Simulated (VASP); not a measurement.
# Si32HC32 (a cell with a defect) in VASP: single point with PBEsol

Aim: the single point of Si32HC32 (a cell with a defect) with PBEsol.

All numbers are computed with VASP 6.6.1; they aren't measurements. Logs are shortened: lines on timing, memory, paths and dates and some standing lists are left out, and cuts for length are marked.

## Step 1: The cell of the first run

The cell holds a defect, 65 atoms: a = 8.714 Å, b = 8.714 Å, c = 8.714 Å, α = 90.00°, β = 90.00°, γ = 90.00°.

## Step 2: Single point, PBEsol

INCAR reads:

```
SYSTEM = Si32HC32
PREC = Accurate ; ENCUT = 520
EDIFF = 1E-6 ; ISMEAR = -1
SIGMA = 0.05 ; LREAL = Auto
LASPH = .TRUE. ; NELM = 120
ALGO = Normal ; ISIF = 2
LWAVE = .FALSE. ; LCHARG = .FALSE.
GGA = PS ; NBANDS = 166
NELECT = 258.0 ; ISYM = 0
GGA_COMPAT = .FALSE.
```

KPOINTS reads:

```
Automatic mesh
0
Gamma
  1 1 1
  0.25 0.25 0.25
```

POSCAR reads:

```
Si32HC32
1.0
    8.7137060000      0.0000000000      0.0000000000
    0.0000000000      8.7137060000      0.0000000000
    0.0000000000      0.0000000000      8.7137060000
Si C H
32 32 1
Direct
    0.0000000000      0.0000000000      0.0000000000
    0.0000000000      0.0000000000      0.5000000000
    0.0000000000      0.5000000000      0.0000000000
    0.0000000000      0.5000000000      0.5000000000
    0.5000000000      0.0000000000      0.0000000000
    0.5000000000      0.0000000000      0.5000000000
    0.5000000000      0.5000000000      0.0000000000
    0.5000000000      0.5000000000      0.5000000000
    0.2500000000      0.2500000000      0.0000000000
    0.2500000000      0.2500000000      0.5000000000
    0.2500000000      0.7500000000      0.0000000000
    0.2500000000      0.7500000000      0.5000000000
    0.7500000000      0.2500000000      0.0000000000
    0.7500000000      0.2500000000      0.5000000000
    0.7500000000      0.7500000000      0.0000000000
    0.7500000000      0.7500000000      0.5000000000
    0.2500000000      0.0000000000      0.2500000000
    0.2500000000      0.0000000000      0.7500000000
    0.2500000000      0.5000000000      0.2500000000
    0.2500000000      0.5000000000      0.7500000000
    0.7500000000      0.0000000000      0.2500000000
    0.7500000000      0.0000000000      0.7500000000
    0.7500000000      0.5000000000      0.2500000000
    0.7500000000      0.5000000000      0.7500000000
    0.0000000000      0.2500000000      0.2500000000
    0.0000000000      0.2500000000      0.7500000000
    0.0000000000      0.7500000000      0.2500000000
    0.0000000000      0.7500000000      0.7500000000
    0.5000000000      0.2500000000      0.2500000000
    0.5000000000      0.2500000000      0.7500000000
    0.5000000000      0.7500000000      0.2500000000
    0.5000000000      0.7500000000      0.7500000000
    0.1250000000      0.1250000000      0.1250000000
    0.1250000000      0.1250000000      0.6250000000
    0.1250000000      0.6250000000      0.1250000000
    0.1250000000      0.6250000000      0.6250000000
    0.6250000000      0.1250000000      0.1250000000
    0.6250000000      0.1250000000      0.6250000000
    0.6250000000      0.6250000000      0.1250000000
    0.6250000000      0.6250000000      0.6250000000
    0.3750000000      0.3750000000      0.1250000000
    0.3750000000      0.3750000000      0.6250000000
    0.3750000000      0.8750000000      0.1250000000
    0.3750000000      0.8750000000      0.6250000000
    0.8750000000      0.3750000000      0.1250000000
    0.8750000000      0.3750000000      0.6250000000
    0.8750000000      0.8750000000      0.1250000000
    0.8750000000      0.8750000000      0.6250000000
    0.3750000000      0.1250000000      0.3750000000
    0.3750000000      0.1250000000      0.8750000000
    0.3750000000      0.6250000000      0.3750000000
    0.3750000000      0.6250000000      0.8750000000
    0.8750000000      0.1250000000      0.3750000000
    0.8750000000      0.1250000000      0.8750000000
    0.8750000000      0.6250000000      0.3750000000
    0.8750000000      0.6250000000      0.8750000000
    0.1250000000      0.3750000000      0.3750000000
    0.1250000000      0.3750000000      0.8750000000
    0.1250000000      0.8750000000      0.3750000000
    0.1250000000      0.8750000000      0.8750000000
    0.6250000000      0.3750000000      0.3750000000
    0.6250000000      0.3750000000      0.8750000000
    0.6250000000      0.8750000000      0.3750000000
    0.6250000000      0.8750000000      0.8750000000
    0.5000000000      0.5000000000      0.7500000000
```

Potentials or basis: VASP PAW PBE potentials, release 64 (Si, C, H).

Run with:

```console
$ cat potpaw_PBE.64/Si/POTCAR potpaw_PBE.64/C/POTCAR potpaw_PBE.64/H/POTCAR > POTCAR
$ mpirun -np 1 vasp_std > vasp.out
```

OUTCAR:

```text
SYSTEM = Si32HC32
   PREC = Accurate
   ENCUT = 520
   EDIFF = 1E-6
   ISMEAR = -1
   LREAL = Auto
   LASPH = .TRUE.
   NELM = 120
   ISIF = 2
   GGA = PS
   NELECT = 258.0
   ISYM = 0

 ion  position               nearest neighbor table
   1  0.000  0.000  0.000-  33 1.89  47 1.89  54 1.89  60 1.89  17 3.08  18 3.08  21 3.08  22 3.08
                            25 3.08  26 3.08  27 3.08  28 3.08   9 3.08  11 3.08  13 3.08  15 3.08
   2  0.000  0.000  0.500-  34 1.89  48 1.89  53 1.89  59 1.89  17 3.08  18 3.08  21 3.08  22 3.08
                            25 3.08  26 3.08  27 3.08  28 3.08  10 3.08  12 3.08  14 3.08  16 3.08
   3  0.000  0.500  0.000-  35 1.89  45 1.89  56 1.89  58 1.89  19 3.08  20 3.08  23 3.08  24 3.08
                            25 3.08  26 3.08  27 3.08  28 3.08   9 3.08  11 3.08  13 3.08  15 3.08
   4  0.000  0.500  0.500-  36 1.89  46 1.89  55 1.89  57 1.89  19 3.08  20 3.08  23 3.08  24 3.08
                            25 3.08  26 3.08  27 3.08  28 3.08  10 3.08  12 3.08  14 3.08  16 3.08
   5  0.500  0.000  0.000-  37 1.89  43 1.89  50 1.89  64 1.89  17 3.08  18 3.08  21 3.08  22 3.08
                            29 3.08  30 3.08  31 3.08  32 3.08   9 3.08  11 3.08  13 3.08  15 3.08
   6  0.500  0.000  0.500-  38 1.89  44 1.89  49 1.89  63 1.89  17 3.08  18 3.08  21 3.08  22 3.08
                            29 3.08  30 3.08  31 3.08  32 3.08  10 3.08  12 3.08  14 3.08  16 3.08
   7  0.500  0.500  0.000-  39 1.89  41 1.89  52 1.89  62 1.89  19 3.08  20 3.08  23 3.08  24 3.08
                            29 3.08  30 3.08  31 3.08  32 3.08   9 3.08  11 3.08  13 3.08  15 3.08
   8  0.500  0.500  0.500-  40 1.89  42 1.89  51 1.89  61 1.89  19 3.08  20 3.08  23 3.08  24 3.08
                            29 3.08  30 3.08  31 3.08  32 3.08  10 3.08  12 3.08  14 3.08  16 3.08
   9  0.250  0.250  0.000-  33 1.89  41 1.89  50 1.89  58 1.89  17 3.08  18 3.08  19 3.08  20 3.08
                            25 3.08  26 3.08  29 3.08  30 3.08   1 3.08   3 3.08   5 3.08   7 3.08
  10  0.250  0.250  0.500-  34 1.89  42 1.89  49 1.89  57 1.89  17 3.08  18 3.08  19 3.08  20 3.08
                            25 3.08  26 3.08  29 3.08  30 3.08   2 3.08   4 3.08   6 3.08   8 3.08
  11  0.250  0.750  0.000-  35 1.89  43 1.89  52 1.89  60 1.89  17 3.08  18 3.08  19 3.08  20 3.08
                            27 3.08  28 3.08  31 3.08  32 3.08   1 3.08   3 3.08   5 3.08   7 3.08
[... 72 lines left out ...]
  63  0.625  0.875  0.375-   6 1.89  16 1.89  21 1.89  31 1.89
  64  0.625  0.875  0.875-   5 1.89  15 1.89  22 1.89  32 1.89
  65  0.500  0.500  0.750-

IMPORTANT INFORMATION: All symmetrisations will be switched off!
NOSYMM: (Re-)initialisation of all symmetry stuff for point group C_1.

----------------------------------------------------------------------------------------

                                     Primitive cell

  volume of cell :     661.6201

  direct lattice vectors                    reciprocal lattice vectors
     8.713706000  0.000000000  0.000000000     0.114761733  0.000000000  0.000000000
     0.000000000  8.713706000  0.000000000     0.000000000  0.114761733  0.000000000
     0.000000000  0.000000000  8.713706000     0.000000000  0.000000000  0.114761733

  length of vectors
     8.713706000  8.713706000  8.713706000     0.114761733  0.114761733  0.114761733

  position of ions in fractional coordinates (direct lattice)
     0.000000000  0.000000000  0.000000000
     0.000000000  0.000000000  0.500000000
     0.000000000  0.500000000  0.000000000
     0.000000000  0.500000000  0.500000000
     0.500000000  0.000000000  0.000000000
     0.500000000  0.000000000  0.500000000
[... 57 lines left out ...]
     0.625000000  0.875000000  0.875000000
     0.500000000  0.500000000  0.750000000

  ion indices of the primitive-cell ions
   primitive index   ion index
                 1           1
                 2           2
                 3           3
                 4           4
                 5           5
                 6           6
[... 57 lines left out ...]
                64          64
                65          65

----------------------------------------------------------------------------------------

 KPOINTS: Automatic mesh

Automatic generation of k-mesh.
 Grid dimensions read from file:
 generate k-points for:    1    1    1

 Generating k-lattice:

  Cartesian coordinates                     Fractional coordinates (reciprocal lattice)
     0.114761733  0.000000000  0.000000000     1.000000000  0.000000000  0.000000000
     0.000000000  0.114761733  0.000000000     0.000000000  1.000000000  0.000000000
     0.000000000  0.000000000  0.114761733     0.000000000  0.000000000  1.000000000

  Length of vectors
     0.114761733  0.114761733  0.114761733

  Shift w.r.t. Gamma in fractional coordinates (k-lattice)
     0.250000000  0.250000000  0.250000000

 Subroutine IBZKPT returns following result:
 ===========================================

 Found      4 irreducible k-points:

 Following reciprocal coordinates:
            Coordinates               Weight
  0.250000  0.250000  0.250000      2.000000
 -0.250000  0.250000  0.250000      2.000000
 -0.250000 -0.250000  0.250000      2.000000
  0.250000 -0.250000  0.250000      2.000000
   k-points           NKPTS =      4   k-points in BZ     NKDIM =      4   number of bands    NBANDS=    166
   number of dos      NEDOS =    301   number of ions     NIONS =     65
   total plane-waves  NPLWV = 343000
   dimension x,y,z NGX =    70 NGY =   70 NGZ =   70
   dimension x,y,z NGXF=   140 NGYF=  140 NGZF=  140
   ions per type =              32  32   1
   NGX,Y,Z   is equivalent  to a cutoff of  13.36, 13.36, 13.36 a.u.
   NGXF,Y,Z  is equivalent  to a cutoff of  26.71, 26.71, 26.71 a.u.
 SYSTEM =  Si32HC32
   PREC   = accura    normal or accurate (medium, high low for compatibility)
   ISTART =      0    job   : 0-new  1-cont  2-samecut
   ICHARG =      2    charge: 1-file 2-atom 10-const
   ISPIN  =      1    spin polarized calculation?
   LNONCOLLINEAR =      F non collinear calculations
   LSORBIT =      F    spin-orbit coupling
   LASPH  =      T    aspherical Exc in radial PAW
   ENCUT  =  520.0 eV  38.22 Ry    6.18 a.u.  16.20 16.20 16.20*2*pi/ulx,y,z
   NELM   =    120;   NELMIN=  2; NELMDL= -5     # of ELM steps
   EDIFF  = 0.1E-05   stopping-criterion for ELM
   LREAL  =      T    real-space projection
   EDIFFG = 0.1E-04   stopping-criterion for IOM
   NSW    =      0    number of steps for IOM
   IBRION =     -1    ionic relax: 0-MD 1-quasi-New 2-CG
   NFREE  =      0    steps in history (QN), initial steepest desc. (CG)
   ISIF   =      2    stress and relaxation
   ISYM   =      0    0-nonsym 1-usesym 2-fastsym
   POTIM  = 0.5000    time-step for ionic-motion
   TEBEG  =    0.0;   TEEND  =   0.0 temperature during run
   PSTRESS=    0.0 pullay stress
   NELECT =     258.0000    total number of electrons
   NUPDOWN=      -1.0000    fix difference up-down
   EMIN   =  10.00;   EMAX   =-10.00  energy-range for DOS
   EFERMI =   0.00;   METHOD = LEGACY
   ISMEAR =    -1;   SIGMA  =   0.05  broadening in eV -4-tet -1-fermi 0-gaus
   EFERMI_NEDOS =   21; number of points for ismear=-14 and -15
   IALGO  =     38    algorithm
   IMIX   =      4    mixing-type and parameters
     AMIX     =   0.40;   BMIX     =  1.00
     AMIX_MAG =   1.60;   BMIX_MAG =  1.00
  volume/ion in A,a.u.               =      10.18        68.69
  Fermi-wavevector in a.u.,A,eV,Ry     =   1.196039  2.260185 19.463245  1.430508
  Thomas-Fermi vector in A             =   2.331989
   LORBIT       =      0    0 simple, 1 ext, 2 COOP (PROOUT), +10 PAW based schemes
   GGA     = PS    functional components
   LHFCALC =     F    Hartree Fock is set to
   AEXX    =    0.0000 exact exchange contribution
   IVDW    =     0    specifies the selected vdW correction
   LEPSILON=     F    determine dielectric tensor
   LRPA    =     F    only Hartree local field effects (RPA)
 non-spin polarized calculation
  energy-cutoff  :      520.00
  volume of cell :      661.62
 maximum number of plane-waves:     17779
 NGX is ok and might be reduce to    70

 number of electron     257.9999960 magnetization

 Free energy of the ion-electron system (eV)
  ---------------------------------------------------
  ext. energy  EPLUGINS =         0.00000000
  ---------------------------------------------------
  free energy    TOTEN  =      -499.00629674 eV

  energy without entropy =     -498.93033662  energy(sigma->0) =     -498.96831668

 E-fermi :  10.0571     XC(G=0): -11.5532

 val. band max:        9.9512407793   @ k =  -0.2500  -0.2500   0.2500
 cond. band min:      10.2006381646   @ k =   0.2500  -0.2500   0.2500
 fundamental gap:      0.2493973853
 Fermi energy:        10.0571438388

 k-point     1 :       0.2500    0.2500    0.2500
  band No.  band energies     occupation
      1      -7.1400      2.00000
      2      -6.4362      2.00000
      3      -6.2496      2.00000
      4      -6.2496      2.00000
      5      -5.6138      2.00000
      6      -5.4823      2.00000
[... 565 lines left out ...]
    140      12.3083      0.00000
    141      12.3094      0.00000
 [bands above 141 left out]

------------------------ aborting loop because EDIFF is reached ----------------------------------------

  FORCE on cell =-STRESS in cart. coord.  units (eV):
  Direction    XX          YY          ZZ          XY          YZ          ZX
  --------------------------------------------------------------------------------------
  -------------------------------------------------------------------------------------
  Total       15.7972923     15.7972924     15.7976809     -0.0000005     -0.0000015      0.0000056
  in kB       38.2546760     38.2546764     38.2556170     -0.0000013     -0.0000037      0.0000135
  external PRESSURE =      38.2549898 kB  Pullay stress =       0.0000000 kB

 VOLUME and BASIS-vectors are now :
 -----------------------------------------------------------------------------
  energy-cutoff  :      520.00
  volume of cell :      661.62
      direct lattice vectors                 reciprocal lattice vectors
     8.713706000  0.000000000  0.000000000     0.114761733  0.000000000  0.000000000
     0.000000000  8.713706000  0.000000000     0.000000000  0.114761733  0.000000000
     0.000000000  0.000000000  8.713706000     0.000000000  0.000000000  0.114761733

 POSITION                                       TOTAL-FORCE (eV/Angst)
 -----------------------------------------------------------------------------------
      0.00000      0.00000      0.00000        -0.000000     -0.000000      0.024016
      0.00000      0.00000      4.35685         0.000000     -0.000000     -0.024016
      0.00000      4.35685      0.00000        -0.000000      0.000000      0.029916
      0.00000      4.35685      4.35685         0.000000     -0.000000     -0.029916
      4.35685      0.00000      0.00000         0.000000      0.000000      0.029917
      4.35685      0.00000      4.35685         0.000000      0.000001     -0.029917
[... 57 lines left out ...]
      5.44607      7.62449      7.62449        -0.014533     -0.040441     -0.019861
      4.35685      4.35685      6.53528         0.000000      0.000001     -0.000001
 -----------------------------------------------------------------------------------
    total drift:                               -0.000007      0.000000      0.000006

  FREE ENERGIE OF THE ION-ELECTRON SYSTEM (eV)
  ---------------------------------------------------
  free  energy   TOTEN  =      -499.0062967382 eV

  energy  without entropy=     -498.9303366195  energy(sigma->0) =     -498.96831668
```

It took 30 min on 1 thread of Oxide Virtual Turin-like, shared host; peak memory 0.81 GiB.

Results:

```
Free energy   : -499.0063 eV
Largest force : 0.517 eV/Å
```

Forces in eV/Å, atoms in the order of the input:
```
Si   0.000  0.000  0.024
Si   0.000  0.000 -0.024
Si   0.000  0.000  0.030
Si   0.000  0.000 -0.030
Si   0.000  0.000  0.030
Si   0.000  0.000 -0.030
Si   0.000  0.000  0.517
Si   0.000  0.000 -0.517
Si  -0.020 -0.020  0.020
Si  -0.292 -0.292 -0.292
Si  -0.292  0.292  0.292
Si  -0.020  0.020 -0.020
Si   0.292 -0.292  0.292
Si   0.020 -0.020 -0.020
Si   0.020  0.020  0.020
Si   0.292  0.292 -0.292
Si  -0.024  0.000  0.000
Si  -0.030  0.000  0.000
Si  -0.030  0.000  0.000
Si  -0.517  0.000  0.000
Si   0.024  0.000  0.000
Si   0.030  0.000  0.000
Si   0.030  0.000  0.000
Si   0.517  0.000  0.000
Si   0.000 -0.024  0.000
Si   0.000 -0.030  0.000
Si   0.000  0.024  0.000
Si   0.000  0.030  0.000
Si   0.000 -0.030  0.000
Si   0.000 -0.517  0.000
Si   0.000  0.030  0.000
Si   0.000  0.517  0.000
C    0.011  0.011 -0.006
C    0.017  0.017  0.049
C    0.017 -0.044 -0.012
C    0.040 -0.015  0.020
C   -0.044  0.017 -0.012
C   -0.015  0.040  0.020
C   -0.015 -0.015 -0.035
C   -0.143 -0.143  0.148
C    0.015  0.015 -0.035
C    0.143  0.143  0.148
C    0.044 -0.017 -0.012
C    0.015 -0.040  0.020
C   -0.017  0.044 -0.012
C   -0.040  0.015  0.020
C   -0.011 -0.011 -0.006
C   -0.017 -0.017  0.049
C    0.044  0.017  0.012
C    0.015  0.040 -0.020
C    0.015 -0.015  0.035
C    0.143 -0.143 -0.148
C   -0.011  0.011  0.006
C   -0.017  0.017 -0.049
C   -0.017 -0.044  0.012
C   -0.040 -0.015 -0.020
C    0.017  0.044  0.012
C    0.040  0.015 -0.020
C    0.011 -0.011  0.006
C    0.017 -0.017 -0.049
C   -0.015  0.015  0.035
C   -0.143  0.143 -0.148
C   -0.044 -0.017  0.012
C   -0.015 -0.040 -0.020
H    0.000  0.000  0.000
```

Levels at points of the mesh, in eV from the Fermi level:
```
           k point  band 126  band 127  band 128  band 129  band 130  band 131  band 132  band 133
(0.25, 0.25, 0.25)     -2.56     -2.20     -2.20     -0.11      0.14      0.14      0.52      1.47
```

Caveat: the cell carries a net charge on a neutralising background, which shifts energy and pressure; the cell is charged against a uniform background, so pressure and absolute levels hang on convention; the PAW data sets were made with another functional, which shifts forces and pressure a little.
